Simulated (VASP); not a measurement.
# RbCl (Fm-3m) in VASP: a series of runs

Aim: see how the results for RbCl move with the level of theory and the settings. Levels: LDA, PBEsol. Tasks: single point.

Everything below comes from runs of VASP 6.6.1. Logs are shortened: lines on timing, memory, paths and dates and some standing lists are left out, and cuts for length are marked.

## Step 1: The cell of the first run

Symmetry: Fm-3m, No. 225, cubic system. Conventional cell: a = 6.591 Å, b = 6.591 Å, c = 6.591 Å, α = 90.00°, β = 90.00°, γ = 90.00°. Within 4.3 Å of Rb (site symmetry m-3m) lie 6 Cl at 3.30 Å. Within 4.3 Å of Cl (site symmetry m-3m) lie 6 Rb at 3.30 Å.

## Step 2: Single point, LDA (35.80 Å³/atom)

INCAR

```
ALGO = Normal ; EDIFF = 1E-6
ENCUT = 500 ; GGA = CA
GGA_COMPAT = False ; ISIF = 2
ISMEAR = -1 ; LASPH = True
LCHARG = True ; LELF = True
LREAL = False ; LVHAR = True
LWAVE = False ; NBANDS = 15
NELM = 120 ; PREC = Accurate
SIGMA = 0.05
```

KPOINTS

```
k-points
0
Gamma
  7 7 7
```

POSCAR

```
RbCl
1.0
    0.0000000000      3.2956827511      3.2956827511
    3.2956827511      0.0000000000      3.2956827511
    3.2956827511      3.2956827511      0.0000000000
Rb Cl
1 1
Direct
    0.0000000000      0.0000000000      0.0000000000
    0.5000000000      0.5000000000      0.5000000000
```

Potentials or basis: VASP PAW LDA potentials, release 64 (Rb_sv, Cl).

The run is started by

```console
> cat potpaw_LDA.64/Rb_sv/POTCAR potpaw_LDA.64/Cl/POTCAR > POTCAR
> mpirun -np 1 vasp_std > vasp.out
```

OUTCAR:

```text
EDIFF = 1E-6
   ENCUT = 500
   GGA = CA
   ISIF = 2
   ISMEAR = -1
   LASPH = True
   LREAL = False
   NELM = 120
   PREC = Accurate

 ion  position               nearest neighbor table
   1  0.000  0.000  0.000-   2 3.30   2 3.30   2 3.30   2 3.30   2 3.30   2 3.30
   2  0.500  0.500  0.500-   1 3.30   1 3.30   1 3.30   1 3.30   1 3.30   1 3.30

  LATTYP: Found a face centered cubic cell.
 ALAT       =     6.5913655022

  Lattice vectors:

 A1 = (   0.0000000000,   3.2956827511,   3.2956827511)
 A2 = (   3.2956827511,   0.0000000000,   3.2956827511)
 A3 = (   3.2956827511,   3.2956827511,   0.0000000000)

Analysis of symmetry for initial positions (statically):
=====================================================================
 Subroutine PRICEL returns:
 Original cell was already a primitive cell.

 Routine SETGRP: Setting up the symmetry group for a
 face centered cubic supercell.

 Subroutine GETGRP returns: Found 48 space group operations
 (whereof 48 operations were pure point group operations)
 out of a pool of 48 trial point group operations.

The static configuration has the point symmetry O_h .

Analysis of symmetry for dynamics (positions and initial velocities):
=====================================================================
 Subroutine PRICEL returns:
 Original cell was already a primitive cell.

 Routine SETGRP: Setting up the symmetry group for a
 face centered cubic supercell.

 Subroutine GETGRP returns: Found 48 space group operations
 (whereof 48 operations were pure point group operations)
 out of a pool of 48 trial point group operations.

The dynamic configuration has the point symmetry O_h .

 Subroutine INISYM returns: Found 48 space group operations
 (whereof 48 operations are pure point group operations),
 and found     1 'primitive' translations

----------------------------------------------------------------------------------------

                                     Primitive cell

  volume of cell :      71.5923

  direct lattice vectors                    reciprocal lattice vectors
     0.000000000  3.295682751  3.295682751    -0.151713632  0.151713632  0.151713632
     3.295682751  0.000000000  3.295682751     0.151713632 -0.151713632  0.151713632
     3.295682751  3.295682751  0.000000000     0.151713632  0.151713632 -0.151713632

  length of vectors
[... 85 lines left out ...]
   POTIM  = 0.5000    time-step for ionic-motion
   TEBEG  =    0.0;   TEEND  =   0.0 temperature during run
   PSTRESS=    0.0 pullay stress
   NELECT =      16.0000    total number of electrons
   NUPDOWN=      -1.0000    fix difference up-down
   EMIN   =  10.00;   EMAX   =-10.00  energy-range for DOS
   EFERMI =   0.00;   METHOD = LEGACY
   ISMEAR =    -1;   SIGMA  =   0.05  broadening in eV -4-tet -1-fermi 0-gaus
   EFERMI_NEDOS =   21; number of points for ismear=-14 and -15
   IALGO  =     38    algorithm
   IMIX   =      4    mixing-type and parameters
     AMIX     =   0.40;   BMIX     =  1.00
     AMIX_MAG =   1.60;   BMIX_MAG =  1.00
  volume/ion in A,a.u.               =      35.80       241.56
  Fermi-wavevector in a.u.,A,eV,Ry     =   0.993481  1.877406 13.429003  0.987004
  Thomas-Fermi vector in A             =   2.125365
   LORBIT       =      0    0 simple, 1 ext, 2 COOP (PROOUT), +10 PAW based schemes
   GGA     = CA    functional components
   LHFCALC =     F    Hartree Fock is set to
   AEXX    =    0.0000 exact exchange contribution
   IVDW    =     0    specifies the selected vdW correction
   LEPSILON=     F    determine dielectric tensor
   LRPA    =     F    only Hartree local field effects (RPA)
 non-spin polarized calculation
  energy-cutoff  :      500.00
  volume of cell :       71.59
 maximum number of plane-waves:      1841
 NGX is ok and might be reduce to    36
   NGX = 17   NGY = 17   NGZ = 17

 number of electron      16.0000001 magnetization

 Free energy of the ion-electron system (eV)
  ---------------------------------------------------
  ext. energy  EPLUGINS =         0.00000000
  ---------------------------------------------------
  free energy    TOTEN  =        -7.23108111 eV

  energy without entropy =       -7.23108111  energy(sigma->0) =       -7.23108111

 E-fermi :  -1.0150     XC(G=0):  -7.8843

 val. band max:       -2.1621909987   @ k =   0.0000   0.0000   0.0000
 cond. band min:       2.3806802159   @ k =   0.0000   0.0000   0.0000
 fundamental gap:      4.5428712146
 Fermi energy:        -1.0149666741

 k-point     1 :       0.0000    0.0000    0.0000
  band No.  band energies     occupation
      1     -25.9551      2.00000
      2     -14.0597      2.00000
      3     -10.0690      2.00000
      4     -10.0690      2.00000
      5     -10.0690      2.00000
      6      -2.1622      2.00000
      7      -2.1622      2.00000
      8      -2.1622      2.00000
      9       2.3807      0.00000
     10       5.5458      0.00000
     11       5.5458      0.00000
     12       5.5458      0.00000
     13       6.5852      0.00000
     14       6.5852      0.00000
[... 329 lines left out ...]
      2     -14.0482      2.00000
      3     -10.2725      2.00000
      4     -10.2148      2.00000
      5     -10.0665      2.00000
      6      -2.6563      2.00000
      7      -2.4376      2.00000
      8      -2.4193      2.00000
      9       4.8655      0.00000
     10       5.5382      0.00000
     11       6.8249      0.00000
     12       7.0349      0.00000
     13       8.8702      0.00000
     14       9.0114      0.00000
     15      10.0012      0.00000

------------------------ aborting loop because EDIFF is reached ----------------------------------------

  FORCE on cell =-STRESS in cart. coord.  units (eV):
  Direction    XX          YY          ZZ          XY          YZ          ZX
  --------------------------------------------------------------------------------------
  -------------------------------------------------------------------------------------
  Total       -0.7430360     -0.7430360     -0.7430360      0.0000000      0.0000000      0.0000000
  in kB      -16.6285457    -16.6285457    -16.6285457      0.0000000      0.0000000      0.0000000
  external PRESSURE =     -16.6285457 kB  Pullay stress =       0.0000000 kB

 VOLUME and BASIS-vectors are now :
 -----------------------------------------------------------------------------
  energy-cutoff  :      500.00
  volume of cell :       71.59
      direct lattice vectors                 reciprocal lattice vectors
     0.000000000  3.295682751  3.295682751    -0.151713632  0.151713632  0.151713632
     3.295682751  0.000000000  3.295682751     0.151713632 -0.151713632  0.151713632
     3.295682751  3.295682751  0.000000000     0.151713632  0.151713632 -0.151713632

 POSITION                                       TOTAL-FORCE (eV/Angst)
 -----------------------------------------------------------------------------------
      0.00000      0.00000      0.00000        -0.000000     -0.000000     -0.000000
      3.29568      3.29568      3.29568         0.000000      0.000000      0.000000
 -----------------------------------------------------------------------------------
    total drift:                                0.000000      0.000000      0.000000

  FREE ENERGIE OF THE ION-ELECTRON SYSTEM (eV)
  ---------------------------------------------------
  free  energy   TOTEN  =        -7.2310811077 eV

  energy  without entropy=       -7.2310811077  energy(sigma->0) =       -7.23108111
```

stdout:

```text
POSCAR found type information on POSCAR RbCl
 POSCAR found :  2 types and       2 ions
 scaLAPACK will be used
 LDA part: xc-table for (Slater(with rela. corr.)+CA(PZ))
 , standard interpolation
 POSCAR, INCAR and KPOINTS ok, starting setup
 FFT: planning ... GRIDC
 FFT: planning ... GRID_SOFT
 FFT: planning ... GRID
 WAVECAR not read
 entering main loop
```

It took 23 s on 1 thread of AMD EPYC 7R43 (Zen 3), shared host; peak memory 0.14 GiB.

What came out:

```yaml
Free_energy: -7.2311 eV
Pressure: -1.7 GPa
Band_gap_on_the_k_mesh: 4.54 eV
```

Caveat: an odd mesh through Γ misses points on the zone boundary, where band edges can lie.

## Step 3: Single point, LDA (36.50 Å³/atom)

This run uses another cell than the first one, of 36.50 Å³/atom.

INCAR

```
SYSTEM = RbCl
PREC = Accurate
ENCUT = 500
EDIFF = 1E-6
ISMEAR = -1
SIGMA = 0.05
LREAL = .False.
LASPH = .True.
NELM = 120
ALGO = Normal
ISIF = 2
LWAVE = .False.
LCHARG = .False.
GGA = CA
NBANDS = 15
GGA_COMPAT = .False.
```

KPOINTS

```
Automatic mesh
0
Gamma
  7 7 7
  0 0 0
```

POSCAR

```
RbCl
1.0
    0.0000000000      3.3170838881      3.3170838881
    3.3170838881      0.0000000000      3.3170838881
    3.3170838881      3.3170838881      0.0000000000
Rb Cl
1 1
Direct
    0.0000000000      0.0000000000      0.0000000000
    0.5000000000      0.5000000000      0.5000000000
```

Potentials or basis: VASP PAW LDA potentials, release 64 (Rb_sv, Cl).

The run is started by

```console
> cat potpaw_LDA.64/Rb_sv/POTCAR potpaw_LDA.64/Cl/POTCAR > POTCAR
> mpirun -np 1 vasp_std > vasp.out
```

Run time: 20 s. Hardware: 1 thread of AMD EPYC 7R43 (Zen 3), shared host; peak memory 0.14 GiB.

It converged, with:

* Free energy: -7.2158 eV
* Pressure: -1.9 GPa
* Band gap on the k mesh: 4.49 eV

Levels at points of the mesh, in eV from the valence-band top:
| k point | band 5 | band 6 | band 7 | band 8 | band 9 | band 10 | band 11 | band 12 |
| --- | --- | --- | --- | --- | --- | --- | --- | --- |
| (0.00, 0.00, 0.00) | -7.95 | 0.00 | 0.00 | 0.00 | 4.49 | 7.70 | 7.70 | 7.70 |

Caveat: an odd mesh through Γ misses points on the zone boundary, where band edges can lie.

## Step 4: Single point, PBEsol (35.80 Å³/atom)

INCAR

```
SYSTEM = RbCl
PREC = Accurate
ENCUT = 500
EDIFF = 1E-6
ISMEAR = -1
SIGMA = 0.05
LREAL = .FALSE.
LASPH = .TRUE.
NELM = 120
ALGO = Normal
ISIF = 2
LWAVE = .FALSE.
LCHARG = .FALSE.
GGA = PS
NBANDS = 15
GGA_COMPAT = .FALSE.
```

KPOINTS

```
regular mesh
0
G
  7 7 7
  0 0 0
```

POSCAR

```
RbCl
1.0
    0.0000000000      3.2956827511      3.2956827511
    3.2956827511      0.0000000000      3.2956827511
    3.2956827511      3.2956827511      0.0000000000
Rb Cl
1 1
Direct
    0.0000000000      0.0000000000      0.0000000000
    0.5000000000      0.5000000000      0.5000000000
```

Potentials or basis: VASP PAW PBE potentials, release 64 (Rb_sv, Cl).

The run is started by

```console
> cat potpaw_PBE.64/Rb_sv/POTCAR potpaw_PBE.64/Cl/POTCAR > POTCAR
> mpirun -np 1 vasp_std > vasp.out
```

It took 22 s on 1 thread of AMD EPYC 7R43 (Zen 3), shared host; peak memory 0.17 GiB.

Results (log left out):

```
Free energy            : -6.8933 eV
Pressure               : -0.3 GPa
Band gap on the k mesh : 4.83 eV
```

Levels at points of the mesh, in eV from the valence-band top:
| k point | band 5 | band 6 | band 7 | band 8 | band 9 | band 10 | band 11 | band 12 |
| --- | --- | --- | --- | --- | --- | --- | --- | --- |
| (0.00, 0.00, 0.00) | -7.95 | 0.00 | 0.00 | 0.00 | 4.83 | 7.90 | 7.90 | 7.90 |

Caveat: the PAW data sets were made with another functional, which shifts forces and pressure a little; an odd mesh through Γ misses points on the zone boundary, where band edges can lie.

## Step 5: Single point, LDA (37.20 Å³/atom)

This run uses another cell than the first one, of 37.20 Å³/atom.

INCAR

```
PREC = Accurate ; ENCUT = 500
EDIFF = 1E-6 ; ISMEAR = -1
SIGMA = 0.05 ; LREAL = False
LASPH = True ; NELM = 120
ALGO = Normal ; ISIF = 2
LWAVE = False ; LCHARG = False
NBANDS = 15 ; GGA_COMPAT = False
```

KPOINTS

```
regular mesh
0
Gamma
  7 7 7
```

POSCAR

```
RbCl
1.0
    0.0000000000      3.3382123806      3.3382123806
    3.3382123806      0.0000000000      3.3382123806
    3.3382123806      3.3382123806      0.0000000000
Rb Cl
1 1
Direct
    0.0000000000      0.0000000000      0.0000000000
    0.5000000000      0.5000000000      0.5000000000
```

Potentials or basis: VASP PAW LDA potentials, release 64 (Rb_sv, Cl).

The run is started by

```console
> cat potpaw_LDA.64/Rb_sv/POTCAR potpaw_LDA.64/Cl/POTCAR > POTCAR
> mpirun -np 1 vasp_std > vasp.out
```

Run time: 19 s. Hardware: 1 thread of AMD EPYC 7R43 (Zen 3), shared host; peak memory 0.14 GiB.

It converged, with:

- Free energy: -7.1986 eV
- Pressure: -2.1 GPa
- Band gap on the k mesh: 4.43 eV

Levels at points of the mesh, in eV from the valence-band top:
```tsv
k point	band 4	band 5	band 6	band 7	band 8	band 9	band 10	band 11	band 12	band 13
(0.00, 0.00, 0.00)	-8.00	-8.00	0.00	0.00	0.00	4.43	7.68	7.68	7.68	8.69
```

Caveat: an odd mesh through Γ misses points on the zone boundary, where band edges can lie.

## Step 6: Overview

| level | potentials or basis | cell | gap on the mesh (eV) | pressure (GPa) |
| --- | --- | --- | --- | --- |
| LDA | VASP PAW LDA potentials, release 64 (Rb_sv, Cl) | a = 4.661 Å, angles 60.0°, 2 atoms | 4.54 | -1.7 |
| LDA | VASP PAW LDA potentials, release 64 (Rb_sv, Cl) | a = 4.691 Å, angles 60.0°, 2 atoms | 4.49 | -1.9 |
| PBEsol | VASP PAW PBE potentials, release 64 (Rb_sv, Cl) | a = 4.661 Å, angles 60.0°, 2 atoms | 4.83 | -0.3 |
| LDA | VASP PAW LDA potentials, release 64 (Rb_sv, Cl) | a = 4.721 Å, angles 60.0°, 2 atoms | 4.43 | -2.1 |

Alike in all rows: task single point; no spin polarisation; k mesh 7 × 7 × 7; cutoff (eV) 500; smearing fermi-dirac 0.05 eV.

Caveats: an odd mesh through Γ misses points on the zone boundary, where band edges can lie; the PAW data sets were made with another functional, which shifts forces and pressure a little (at least some runs).

Absolute energies hang on the potentials; compare differences alone.
